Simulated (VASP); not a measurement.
# AlN in VASP: single point with PBE+D3(BJ)

Aim: the single point of AlN with PBE+D3(BJ).

All numbers are computed with VASP 6.6.1; they aren't measurements. Logs are shortened: lines on timing, memory, paths and dates and some standing lists are left out, and cuts for length are marked.

### 1 The cell of the first run

The cell holds a slab with vacuum, 4 atoms: a = 3.121 Å, b = 3.121 Å, c = 17.500 Å, α = 90.00°, β = 90.00°, γ = 120.00°.

### 2 Single point, PBE+D3(BJ) (layers slid over each other)

Input file INCAR:

```
SYSTEM = AlN
PREC = Accurate ; ENCUT = 520
EDIFF = 1E-6 ; ISMEAR = 0
SIGMA = 0.05 ; LREAL = .False.
LASPH = .True. ; NELM = 120
ALGO = Normal ; ISIF = 2
LWAVE = .False. ; LCHARG = .False.
LDIPOL = .True. ; IDIPOL = 3
DIPOL = 0.5 0.5 0.377 ; GGA = PE
IVDW = 12 ; NBANDS = 16
GGA_COMPAT = .False. ; NELMDL = -8
```

Input file KPOINTS:

```
regular mesh
0
Gamma
  9 9 1
  0 0 0
```

Input file POSCAR:

```
AlN
1.0
    3.1210849957      0.0000000000      0.0000000000
   -1.5605424979      2.7029388937      0.0000000000
    0.0000000000      0.0000000000     17.5000000000
Al N
2 2
Direct
    0.3333333333      0.6666666667      0.2571428571
    0.5000000000      1.3333333333      0.4971428571
    0.6666666667      0.3333333333      0.2571428571
    0.8333333333      1.0000000000      0.4971428571
```

Potentials or basis: VASP PAW PBE potentials, release 64 (Al, N).

Run with:

```console
$ cat potpaw_PBE.64/Al/POTCAR potpaw_PBE.64/N/POTCAR > POTCAR
$ mpirun -np 1 vasp_std > vasp.out
```

OUTCAR:

```text
SYSTEM = AlN
   PREC = Accurate
   ENCUT = 520
   EDIFF = 1E-6
   ISMEAR = 0
   LREAL = .False.
   LASPH = .True.
   NELM = 120
   ISIF = 2
   GGA = PE
   IVDW = 12
   NELMDL = -8
 IVDW          = 12

 ion  position               nearest neighbor table
   1  0.333  0.667  0.257-   3 1.80   3 1.80   3 1.80
   2  0.500  0.333  0.497-   4 1.80   4 1.80   4 1.80
   3  0.667  0.333  0.257-   1 1.80   1 1.80   1 1.80
   4  0.833  0.000  0.497-   2 1.80   2 1.80   2 1.80

  LATTYP: Found a hexagonal cell.
 ALAT       =     3.1210849957
 C/A-ratio  =     5.6070244880

  Lattice vectors:

 A1 = (   3.1210849957,   0.0000000000,   0.0000000000)
 A2 = (  -1.5605424979,   2.7029388937,   0.0000000000)
 A3 = (   0.0000000000,   0.0000000000,  17.5000000000)

Analysis of symmetry for initial positions (statically):
=====================================================================
 Subroutine PRICEL returns:
 Original cell was already a primitive cell.

 Routine SETGRP: Setting up the symmetry group for a
 hexagonal supercell.

 Subroutine GETGRP returns: Found  1 space group operations
 (whereof  1 operations were pure point group operations)
 out of a pool of 24 trial point group operations.

The static configuration has the point symmetry C_1 .

Analysis of symmetry for dynamics (positions and initial velocities):
=====================================================================
 Subroutine PRICEL returns:
 Original cell was already a primitive cell.

 Routine SETGRP: Setting up the symmetry group for a
 hexagonal supercell.

 Subroutine GETGRP returns: Found  1 space group operations
 (whereof  1 operations were pure point group operations)
 out of a pool of 24 trial point group operations.

The dynamic configuration has the point symmetry C_1 .

 Subroutine INISYM returns: Found  1 space group operations
 (whereof  1 operations are pure point group operations),
 and found     1 'primitive' translations

----------------------------------------------------------------------------------------

                                     Primitive cell

  volume of cell :     147.6318

  direct lattice vectors                    reciprocal lattice vectors
     3.121084996  0.000000000  0.000000000     0.320401399  0.184983834  0.000000000
    -1.560542498  2.702938894  0.000000000     0.000000000  0.369967668  0.000000000
     0.000000000  0.000000000 17.500000000     0.000000000  0.000000000  0.057142857

  length of vectors
     3.121084996  3.121084996 17.500000000     0.369967668  0.369967668  0.057142857

  position of ions in fractional coordinates (direct lattice)
     0.333333333  0.666666667  0.257142857
     0.500000000  0.333333333  0.497142857
     0.666666667  0.333333333  0.257142857
     0.833333333  0.000000000  0.497142857

  ion indices of the primitive-cell ions
   primitive index   ion index
                 1           1
                 2           2
                 3           3
                 4           4

----------------------------------------------------------------------------------------

 KPOINTS: regular mesh

Automatic generation of k-mesh.
 Grid dimensions read from file:
 generate k-points for:    9    9    1

 Generating k-lattice:

  Cartesian coordinates                     Fractional coordinates (reciprocal lattice)
     0.035600155  0.020553759  0.000000000     0.111111111  0.000000000  0.000000000
     0.000000000  0.041107519  0.000000000     0.000000000  0.111111111  0.000000000
     0.000000000  0.000000000  0.057142857     0.000000000  0.000000000  1.000000000

  Length of vectors
     0.041107519  0.041107519  0.057142857

  Shift w.r.t. Gamma in fractional coordinates (k-lattice)
     0.000000000  0.000000000  0.000000000

 Subroutine IBZKPT returns following result:
 ===========================================

 Found     41 irreducible k-points:

 Following reciprocal coordinates:
            Coordinates               Weight
  0.000000  0.000000  0.000000      1.000000
  0.111111 -0.000000  0.000000      2.000000
  0.000000  0.111111  0.000000      2.000000
 -0.111111  0.111111  0.000000      2.000000
  0.222222 -0.000000  0.000000      2.000000
  0.000000  0.222222  0.000000      2.000000
[... 16 lines left out ...]
  0.333333  0.111111  0.000000      2.000000
 -0.111111  0.444444  0.000000      2.000000
 [... further k-points ...]
   k-points           NKPTS =     41   k-points in BZ     NKDIM =     41   number of bands    NBANDS=     16
   number of dos      NEDOS =    301   number of ions     NIONS =      4
   total plane-waves  NPLWV =  80640
   dimension x,y,z NGX =    24 NGY =   24 NGZ =  140
   dimension x,y,z NGXF=    48 NGYF=   48 NGZF=  280
   ions per type =               2   2
   NGX,Y,Z   is equivalent  to a cutoff of  12.78, 12.78, 13.30 a.u.
   NGXF,Y,Z  is equivalent  to a cutoff of  25.57, 25.57, 26.60 a.u.
 SYSTEM =  AlN
   PREC   = accura    normal or accurate (medium, high low for compatibility)
   ISTART =      0    job   : 0-new  1-cont  2-samecut
   ICHARG =      2    charge: 1-file 2-atom 10-const
   ISPIN  =      1    spin polarized calculation?
   LNONCOLLINEAR =      F non collinear calculations
   LSORBIT =      F    spin-orbit coupling
   LASPH  =      T    aspherical Exc in radial PAW
   ENCUT  =  520.0 eV  38.22 Ry    6.18 a.u.   5.80  5.80 32.54*2*pi/ulx,y,z
   NELM   =    120;   NELMIN=  2; NELMDL= -8     # of ELM steps
   EDIFF  = 0.1E-05   stopping-criterion for ELM
   LREAL  =      F    real-space projection
   EDIFFG = 0.1E-04   stopping-criterion for IOM
   NSW    =      0    number of steps for IOM
   IBRION =     -1    ionic relax: 0-MD 1-quasi-New 2-CG
   NFREE  =      0    steps in history (QN), initial steepest desc. (CG)
   ISIF   =      2    stress and relaxation
   ISYM   =      2    0-nonsym 1-usesym 2-fastsym
   POTIM  = 0.5000    time-step for ionic-motion
   TEBEG  =    0.0;   TEEND  =   0.0 temperature during run
   PSTRESS=    0.0 pullay stress
   NELECT =      16.0000    total number of electrons
   NUPDOWN=      -1.0000    fix difference up-down
   EMIN   =  10.00;   EMAX   =-10.00  energy-range for DOS
   EFERMI =   0.00;   METHOD = LEGACY
   ISMEAR =     0;   SIGMA  =   0.05  broadening in eV -4-tet -1-fermi 0-gaus
   EFERMI_NEDOS =   21; number of points for ismear=-14 and -15
   IALGO  =     38    algorithm
   IMIX   =      4    mixing-type and parameters
     AMIX     =   0.40;   BMIX     =  1.00
     AMIX_MAG =   1.60;   BMIX_MAG =  1.00
  volume/ion in A,a.u.               =      36.91       249.07
  Fermi-wavevector in a.u.,A,eV,Ry     =   0.780527  1.474983  8.288984  0.609223
  Thomas-Fermi vector in A             =   1.883857
   LORBIT       =      0    0 simple, 1 ext, 2 COOP (PROOUT), +10 PAW based schemes
   GGA     = PE    functional components
   LHFCALC =     F    Hartree Fock is set to
   AEXX    =    0.0000 exact exchange contribution
   IVDW    =    12    specifies the selected vdW correction
   LEPSILON=     F    determine dielectric tensor
   LRPA    =     F    only Hartree local field effects (RPA)
 non-spin polarized calculation
 Gauss-broadening in eV      SIGMA  =   0.05
  energy-cutoff  :      520.00
  volume of cell :      147.63
 maximum number of plane-waves:      4006
   NGX = 11   NGY = 11   NGZ = 65

 dipolmoment           0.000000      0.000000     -0.000024 electrons x Angstroem

 number of electron      15.9999999 magnetization

 dipolmoment           0.000000      0.000000      0.001877 electrons x Angstroem

 Free energy of the ion-electron system (eV)
  ---------------------------------------------------
  ext. energy  EPLUGINS =         0.00000000
  ---------------------------------------------------
  free energy    TOTEN  =       -27.75785513 eV

  energy without entropy =      -27.75785513  energy(sigma->0) =      -27.75785513

 E-fermi :  -1.8315     XC(G=0):  -4.3215

 val. band max:       -2.0641606440   @ k =   0.3333   0.3333   0.0000
 cond. band min:       0.4388720678   @ k =   0.0000   0.0000   0.0000
 fundamental gap:      2.5030327118
 Fermi energy:        -1.8315420652

 k-point     1 :       0.0000    0.0000    0.0000
  band No.  band energies     occupation
      1     -15.8236      2.00000
      2     -15.7714      2.00000
      3      -4.6824      2.00000
      4      -4.0680      2.00000
      5      -2.8279      2.00000
      6      -2.8272      2.00000
[... 8 lines left out ...]
     15       6.0637      0.00000
     16       8.1524      0.00000

 k-point     2 :       0.1111   -0.0000    0.0000
  band No.  band energies     occupation
      1     -15.6911      2.00000
      2     -15.6399      2.00000
      3      -4.5075      2.00000
      4      -3.9167      2.00000
      5      -3.4724      2.00000
      6      -3.4186      2.00000
[... 8 lines left out ...]
     15       6.1882      0.00000
     16       8.2634      0.00000

 k-point     3 :       0.0000    0.1111    0.0000
  band No.  band energies     occupation
      1     -15.6911      2.00000
      2     -15.6399      2.00000
      3      -4.5074      2.00000
      4      -3.9174      2.00000
      5      -3.4685      2.00000
      6      -3.4202      2.00000
[... 8 lines left out ...]
     15       6.1885      0.00000
     16       8.2623      0.00000
[... 362 lines left out ...]
 k-point    23 :       0.3333    0.1111    0.0000
  band No.  band energies     occupation
      1     -14.5785      2.00000
      2     -14.5361      2.00000
      3      -6.4647      2.00000
      4      -6.3933      2.00000
      5      -3.8949      2.00000
      6      -3.8553      2.00000
[... 8 lines left out ...]
     15       6.7114      0.00000
     16       7.5925      0.00000

 k-point    24 :      -0.1111    0.4444    0.0000
  band No.  band energies     occupation
      1     -14.5779      2.00000
      2     -14.5370      2.00000
      3      -6.4530      2.00000
      4      -6.4018      2.00000
      5      -3.8963      2.00000
      6      -3.8557      2.00000
[... 8 lines left out ...]
     15       6.7338      0.00000
     16       7.4974      0.00000

 [... further k-points ...]

------------------------ aborting loop because EDIFF is reached ----------------------------------------

 vacuum level on the upper side and lower side of the slab       (xc-potential included)        -0.121        -0.151

 Edisp (eV)   -0.47747

 E8    (eV) :    -0.1902

  FORCE on cell =-STRESS in cart. coord.  units (eV):
  Direction    XX          YY          ZZ          XY          YZ          ZX
  --------------------------------------------------------------------------------------
  -------------------------------------------------------------------------------------
  Total      -0.08855    -0.07368    -0.48443    -0.03873    -0.03028     0.05213
  in kB      -0.96095    -0.79964    -5.25732    -0.42034    -0.32862     0.56578
  external pressure =       -2.34 kB  Pullay stress =        0.00 kB

 VOLUME and BASIS-vectors are now :
 -----------------------------------------------------------------------------
  energy-cutoff  :      520.00
  volume of cell :      147.63
      direct lattice vectors                 reciprocal lattice vectors
     3.121084996  0.000000000  0.000000000     0.320401399  0.184983834  0.000000000
    -1.560542498  2.702938894  0.000000000     0.000000000  0.369967668  0.000000000
     0.000000000  0.000000000 17.500000000     0.000000000  0.000000000  0.057142857

 POSITION                                       TOTAL-FORCE (eV/Angst)
 -----------------------------------------------------------------------------------
     -0.00000      1.80196      4.50000         0.003291      0.003847      0.105457
      1.04036      0.90098      8.70000         0.011630     -0.000964     -0.111315
      1.56054      0.90098      4.50000        -0.015740      0.003348      0.002259
      2.60090      0.00000      8.70000         0.000819     -0.006231      0.003599
 -----------------------------------------------------------------------------------
    total drift:                                0.000058      0.000015     -0.000105

  FREE ENERGIE OF THE ION-ELECTRON SYSTEM (eV)
  ---------------------------------------------------
  free  energy   TOTEN  =       -28.2353278392 eV

  energy  without entropy=      -28.2353278392  energy(sigma->0) =      -28.23532784

 vacuum level on the upper side and lower side of the slab         3.110         3.081
```

Run time: 2.3 min. Hardware: 1 thread of Intel Xeon (Emerald Rapids), shared host; peak memory 0.3 GiB.

Results:

```
Free energy                : -28.2353 eV
Largest force              : 0.112 eV/Å
Band gap on the k mesh     : 2.50 eV (least direct gap 3.23 eV)
Dispersion energy per atom : -0.119 eV
```

Forces in eV/Å, atoms in the order of the input:
```
Al   0.003  0.004  0.105
Al   0.012 -0.001 -0.111
N   -0.016  0.003  0.002
N    0.001 -0.006  0.004
```

Caveat: the cell differs from its parent crystal (layers slid over each other).
